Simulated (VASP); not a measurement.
Set up this calculation in VASP 6.6.1, as the native input.

- Task: single point
- Functional: PBE
- Potentials or basis: VASP PAW PBE potentials, release 64 (Ta_pv, N)
- Cutoff: 520 eV
- k mesh: 15 × 15 × 8
- Occupations: gaussian, width 0.15 eV
- Spin: no spin polarisation
- Dipole correction: no
- Further INCAR settings: ALGO = Fast; EDIFF = 1e-06; NBANDS = 24

The structure of TaN lies in POSCAR:

```
TaN
1.0
    2.7973529251      0.0000000000      0.0000000000
   -1.3986764626      2.8320286170      0.0000000000
    0.0000000000      0.0000000000      6.5603309571
Ta N
2 2
Direct
    0.3333333333      0.6666666667      0.0304880884
    0.6666666667      0.3333333333      0.5304880884
    0.3333333333      0.6666666667      0.3545119116
    0.6666666667      0.3333333333      0.8545119116
```

This cell differs from its parent crystal: strain +e along x and -e along y -0.0750, strain +e along z and -e/2 along x and y +0.0750.

These files were run (other wordings do the same):

INCAR

```
SYSTEM = TaN
ALGO = Fast
EDIFF = 1E-6
ENCUT = 520
GGA = PE
ISIF = 2
ISMEAR = 0
LASPH = .True.
LCHARG = .False.
LREAL = .False.
LWAVE = .False.
NBANDS = 24
NELM = 60
PREC = Accurate
SIGMA = 0.15
```

KPOINTS

```
k-points
0
Gamma
  15 15 8
  0 0 0
```

Potentials or basis: VASP PAW PBE potentials, release 64 (Ta_pv, N).

Launch:

```sh
$ cat potpaw_PBE.64/Ta_pv/POTCAR potpaw_PBE.64/N/POTCAR > POTCAR
$ mpirun -np 1 vasp_std > vasp.out
```

It gave:

```
Pressure               : 2.8 GPa
Largest force          : 1.771 eV/Å
Band gap on the k mesh : zero (bands 16 and 17 overlap by 0.31 eV)
```

Caveat: the cell differs from its parent crystal (strain +e along x and -e along y -0.0750, strain +e along z and -e/2 along x and y +0.0750); the stress differs along the axes, from -26 to 40 GPa; spin-orbit coupling is left out, which moves the levels of the heavy elements; forces of over 1 eV/Å act on the atoms, so gaps and moduli don't describe the material at rest.

Run time: 6.6 min on 1 thread of Oxide Virtual Turin-like Processor, on a shared host, peak memory 0.4 GiB.
